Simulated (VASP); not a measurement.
# Pt (Fm-3m) in VASP: single point with PBE

Aim: the single point of Pt with PBE.

Everything below comes from runs of VASP 6.6.1. Logs are shortened: lines on timing, memory, paths and dates and some standing lists are left out, and cuts for length are marked.

## Step 1: The cell of the first run

It takes space group Fm-3m (No. 225, cubic). The conventional cell has a = 3.967 Å, b = 3.967 Å, c = 3.967 Å, α = 90.00°, β = 90.00°, γ = 90.00°. Within 3.7 Å of Pt (site symmetry m-3m) lie 12 Pt at 2.81 Å.

## Step 2: Single point, PBE

INCAR reads:

```
ALGO = Normal ; EDIFF = 1E-6
ENCUT = 500 ; GGA = PE
GGA_COMPAT = False ; ISIF = 2
ISMEAR = 0 ; LASPH = True
LCHARG = False ; LREAL = False
LWAVE = False ; NBANDS = 11
NELM = 120 ; PREC = Accurate
SIGMA = 0.1
```

KPOINTS reads:

```
k-points
0
Gamma
  8 8 8
```

POSCAR reads:

```
Pt
1.0
    0.0000000000      1.9836860045      1.9836860045
    1.9836860045      0.0000000000      1.9836860045
    1.9836860045      1.9836860045      0.0000000000
Pt
1
Direct
    0.0000000000      0.0000000000      0.0000000000
```

Potentials or basis: VASP PAW PBE potentials, release 64 (Pt).

Run with:

```console
$ cat potpaw_PBE.64/Pt/POTCAR > POTCAR
$ mpirun -np 1 vasp_std > vasp.out
```

OUTCAR:

```text
EDIFF = 1E-6
   ENCUT = 500
   GGA = PE
   ISIF = 2
   ISMEAR = 0
   LASPH = True
   LREAL = False
   NELM = 120
   PREC = Accurate

 ion  position               nearest neighbor table
   1  0.000  0.000  0.000-

  LATTYP: Found a face centered cubic cell.
 ALAT       =     3.9673720090

  Lattice vectors:

 A1 = (   0.0000000000,   1.9836860045,   1.9836860045)
 A2 = (   1.9836860045,   0.0000000000,   1.9836860045)
 A3 = (   1.9836860045,   1.9836860045,   0.0000000000)

Analysis of symmetry for initial positions (statically):
=====================================================================
 Subroutine PRICEL returns:
 Original cell was already a primitive cell.

 Routine SETGRP: Setting up the symmetry group for a
 face centered cubic supercell.

 Subroutine GETGRP returns: Found 48 space group operations
 (whereof 48 operations were pure point group operations)
 out of a pool of 48 trial point group operations.

The static configuration has the point symmetry O_h .

Analysis of symmetry for dynamics (positions and initial velocities):
=====================================================================
 Subroutine PRICEL returns:
 Original cell was already a primitive cell.

 Routine SETGRP: Setting up the symmetry group for a
 face centered cubic supercell.

 Subroutine GETGRP returns: Found 48 space group operations
 (whereof 48 operations were pure point group operations)
 out of a pool of 48 trial point group operations.

The dynamic configuration has the point symmetry O_h .

 Subroutine INISYM returns: Found 48 space group operations
 (whereof 48 operations are pure point group operations),
 and found     1 'primitive' translations

----------------------------------------------------------------------------------------

                                     Primitive cell

  volume of cell :      15.6116

  direct lattice vectors                    reciprocal lattice vectors
     0.000000000  1.983686004  1.983686004    -0.252056020  0.252056020  0.252056020
     1.983686004  0.000000000  1.983686004     0.252056020 -0.252056020  0.252056020
     1.983686004  1.983686004  0.000000000     0.252056020  0.252056020 -0.252056020

  length of vectors
     2.805355651  2.805355651  2.805355651     0.436573834  0.436573834  0.436573834

  position of ions in fractional coordinates (direct lattice)
     0.000000000  0.000000000  0.000000000

  ion indices of the primitive-cell ions
   primitive index   ion index
                 1           1

----------------------------------------------------------------------------------------

 KPOINTS: k-points

Automatic generation of k-mesh.
 Grid dimensions read from file:
 generate k-points for:    8    8    8

 Generating k-lattice:

  Cartesian coordinates                     Fractional coordinates (reciprocal lattice)
    -0.031507003  0.031507003  0.031507003     0.125000000  0.000000000  0.000000000
     0.031507003 -0.031507003  0.031507003     0.000000000  0.125000000  0.000000000
     0.031507003  0.031507003 -0.031507003     0.000000000  0.000000000  0.125000000

  Length of vectors
     0.054571729  0.054571729  0.054571729

  Shift w.r.t. Gamma in fractional coordinates (k-lattice)
     0.000000000  0.000000000  0.000000000

 Subroutine IBZKPT returns following result:
 ===========================================

 Found     29 irreducible k-points:

 Following reciprocal coordinates:
            Coordinates               Weight
  0.000000  0.000000  0.000000      1.000000
  0.125000  0.000000  0.000000      8.000000
  0.250000  0.000000  0.000000      8.000000
  0.375000  0.000000  0.000000      8.000000
  0.500000  0.000000  0.000000      4.000000
  0.125000  0.125000  0.000000      6.000000
[... 16 lines left out ...]
  0.500000  0.250000  0.125000     48.000000
 -0.375000  0.250000  0.125000     24.000000
 [... further k-points ...]
   k-points           NKPTS =     29   k-points in BZ     NKDIM =     29   number of bands    NBANDS=     11
   number of dos      NEDOS =    301   number of ions     NIONS =      1
   total plane-waves  NPLWV =   8000
   dimension x,y,z NGX =    20 NGY =   20 NGZ =   20
   dimension x,y,z NGXF=    40 NGYF=   40 NGZF=   40
   ions per type =               1
   NGX,Y,Z   is equivalent  to a cutoff of  11.85, 11.85, 11.85 a.u.
   NGXF,Y,Z  is equivalent  to a cutoff of  23.70, 23.70, 23.70 a.u.
 SYSTEM =  unknown system
   PREC   = accura    normal or accurate (medium, high low for compatibility)
   ISTART =      0    job   : 0-new  1-cont  2-samecut
   ICHARG =      2    charge: 1-file 2-atom 10-const
   ISPIN  =      1    spin polarized calculation?
   LNONCOLLINEAR =      F non collinear calculations
   LSORBIT =      F    spin-orbit coupling
   LASPH  =      T    aspherical Exc in radial PAW
   ENCUT  =  500.0 eV  36.75 Ry    6.06 a.u.   5.11  5.11  5.11*2*pi/ulx,y,z
   NELM   =    120;   NELMIN=  2; NELMDL= -5     # of ELM steps
   EDIFF  = 0.1E-05   stopping-criterion for ELM
   LREAL  =      F    real-space projection
   EDIFFG = 0.1E-04   stopping-criterion for IOM
   NSW    =      0    number of steps for IOM
   IBRION =     -1    ionic relax: 0-MD 1-quasi-New 2-CG
   NFREE  =      0    steps in history (QN), initial steepest desc. (CG)
   ISIF   =      2    stress and relaxation
   ISYM   =      2    0-nonsym 1-usesym 2-fastsym
   POTIM  = 0.5000    time-step for ionic-motion
   TEBEG  =    0.0;   TEEND  =   0.0 temperature during run
   PSTRESS=    0.0 pullay stress
   NELECT =      10.0000    total number of electrons
   NUPDOWN=      -1.0000    fix difference up-down
   EMIN   =  10.00;   EMAX   =-10.00  energy-range for DOS
   EFERMI =   0.00;   METHOD = LEGACY
   ISMEAR =     0;   SIGMA  =   0.10  broadening in eV -4-tet -1-fermi 0-gaus
   EFERMI_NEDOS =   21; number of points for ismear=-14 and -15
   IALGO  =     38    algorithm
   IMIX   =      4    mixing-type and parameters
     AMIX     =   0.40;   BMIX     =  1.00
     AMIX_MAG =   1.60;   BMIX_MAG =  1.00
  volume/ion in A,a.u.               =      15.61       105.35
  Fermi-wavevector in a.u.,A,eV,Ry     =   1.411211  2.666802 27.096221  1.991516
  Thomas-Fermi vector in A             =   2.533085
   LORBIT       =      0    0 simple, 1 ext, 2 COOP (PROOUT), +10 PAW based schemes
   GGA     = PE    functional components
   LHFCALC =     F    Hartree Fock is set to
   AEXX    =    0.0000 exact exchange contribution
   IVDW    =     0    specifies the selected vdW correction
   LEPSILON=     F    determine dielectric tensor
   LRPA    =     F    only Hartree local field effects (RPA)
 non-spin polarized calculation
 Gauss-broadening in eV      SIGMA  =   0.10
  energy-cutoff  :      500.00
  volume of cell :       15.61
 maximum number of plane-waves:       415
   NGX = 11   NGY = 11   NGZ = 11

 number of electron      10.0000002 magnetization

 Free energy of the ion-electron system (eV)
  ---------------------------------------------------
  ext. energy  EPLUGINS =         0.00000000
  ---------------------------------------------------
  free energy    TOTEN  =        -6.08654911 eV

  energy without entropy =       -6.07701897  energy(sigma->0) =       -6.08178404

 E-fermi :  10.5384     XC(G=0): -13.2911

 val. band max:       10.4076072253   @ k =  -0.3750   0.3750   0.0000
 cond. band min:      10.5464905092   @ k =  -0.2500   0.1250   0.0000
 fundamental gap:      0.1388832839
 Fermi energy:        10.5383783175

 k-point     1 :       0.0000    0.0000    0.0000
  band No.  band energies     occupation
      1       0.7790      2.00000
      2       7.0004      2.00000
      3       7.0004      2.00000
      4       7.0004      2.00000
      5       9.0294      2.00000
      6       9.0294      2.00000
      7      25.3473      0.00000
      8      30.1156      0.00000
      9      30.1156      0.00000
     10      30.1156      0.00000
     11      35.3436      0.00000

 k-point     2 :       0.1250    0.0000    0.0000
  band No.  band energies     occupation
      1       1.3699      2.00000
      2       6.7747      2.00000
      3       7.2084      2.00000
      4       7.2084      2.00000
      5       8.9372      2.00000
      6       8.9372      2.00000
      7      26.1760      0.00000
      8      27.6584      0.00000
      9      30.9968      0.00000
     10      30.9968      0.00000
     11      36.3838      0.00000

 k-point     3 :       0.2500    0.0000    0.0000
  band No.  band energies     occupation
      1       2.7697      2.00000
      2       6.6791      2.00000
      3       7.3552      2.00000
      4       7.3552      2.00000
      5       9.2029      2.00000
      6       9.2029      2.00000
      7      23.7124      0.00000
      8      26.9313      0.00000
      9      32.8637      0.00000
     10      32.8637      0.00000
     11      33.8435      0.00000

 k-point     4 :       0.3750    0.0000    0.0000
  band No.  band energies     occupation
      1       3.5712      2.00000
      2       7.0921      2.00000
      3       7.0921      2.00000
      4       8.2805      2.00000
      5      10.1039      2.00000
      6      10.1039      2.00000
      7      19.1256      0.00000
      8      25.5557      0.00000
      9      30.6886      0.00000
     10      30.6886      0.00000
     11      36.6734      0.00000
[... 239 lines left out ...]
 k-point    22 :       0.3750    0.2500    0.1250
  band No.  band energies     occupation
      1       4.0138      2.00000
      2       5.7590      2.00000
      3       6.9943      2.00000
      4       8.5722      2.00000
      5       8.6556      2.00000
      6      10.5936      0.43470
      7      23.8814      0.00000
      8      25.9954      0.00000
      9      28.3651      0.00000
     10      30.6897      0.00000
     11      34.3198      0.00000

 k-point    23 :       0.5000    0.2500    0.1250
  band No.  band energies     occupation
      1       4.8278      2.00000
      2       6.2375      2.00000
      3       6.5022      2.00000
      4       8.2969      2.00000
      5       9.8805      2.00000
      6      12.4355      0.00000
      7      19.6460      0.00000
      8      24.6960      0.00000
      9      26.6368      0.00000
     10      30.7979      0.00000
     11      34.6233      0.00000

 k-point    24 :      -0.3750    0.2500    0.1250
  band No.  band energies     occupation
      1       4.8545      2.00000
      2       6.0429      2.00000
      3       7.3384      2.00000
      4       8.0469      2.00000
      5      10.3906      1.96332
      6      14.9327      0.00000
      7      15.9003      0.00000
      8      25.0017      0.00000
      9      25.4931      0.00000
     10      29.5795      0.00000
     11      36.4213      0.00000

 [... further k-points ...]

------------------------ aborting loop because EDIFF is reached ----------------------------------------

  FORCE on cell =-STRESS in cart. coord.  units (eV):
  Direction    XX          YY          ZZ          XY          YZ          ZX
  --------------------------------------------------------------------------------------
  -------------------------------------------------------------------------------------
  Total       -0.0618805     -0.0618805     -0.0618805     -0.0000000      0.0000000      0.0000000
  in kB       -6.3506111     -6.3506111     -6.3506111     -0.0000000      0.0000000      0.0000000
  external PRESSURE =      -6.3506111 kB  Pullay stress =       0.0000000 kB

 VOLUME and BASIS-vectors are now :
 -----------------------------------------------------------------------------
  energy-cutoff  :      500.00
  volume of cell :       15.61
      direct lattice vectors                 reciprocal lattice vectors
     0.000000000  1.983686004  1.983686004    -0.252056020  0.252056020  0.252056020
     1.983686004  0.000000000  1.983686004     0.252056020 -0.252056020  0.252056020
     1.983686004  1.983686004  0.000000000     0.252056020  0.252056020 -0.252056020

 POSITION                                       TOTAL-FORCE (eV/Angst)
 -----------------------------------------------------------------------------------
      0.00000      0.00000      0.00000         0.000000     -0.000000      0.000000
 -----------------------------------------------------------------------------------
    total drift:                                0.000000      0.000000      0.000000

  FREE ENERGIE OF THE ION-ELECTRON SYSTEM (eV)
  ---------------------------------------------------
  free  energy   TOTEN  =        -6.0865491054 eV

  energy  without entropy=       -6.0770189658  energy(sigma->0) =       -6.08178404
```

Wall time 4.2 s (1 thread of Intel Xeon 8481C, shared host); peak memory 0.13 GiB.

Results:

- Free energy: -6.0865 eV
- Pressure: -0.6 GPa
- Band gap on the k mesh: zero (bands 5 and 6 overlap by 2.09 eV)

Caveat: spin-orbit coupling is left out, which moves the levels of the heavy elements.

The gap in the log of VASP goes by the Fermi energy; the results here count the filled bands.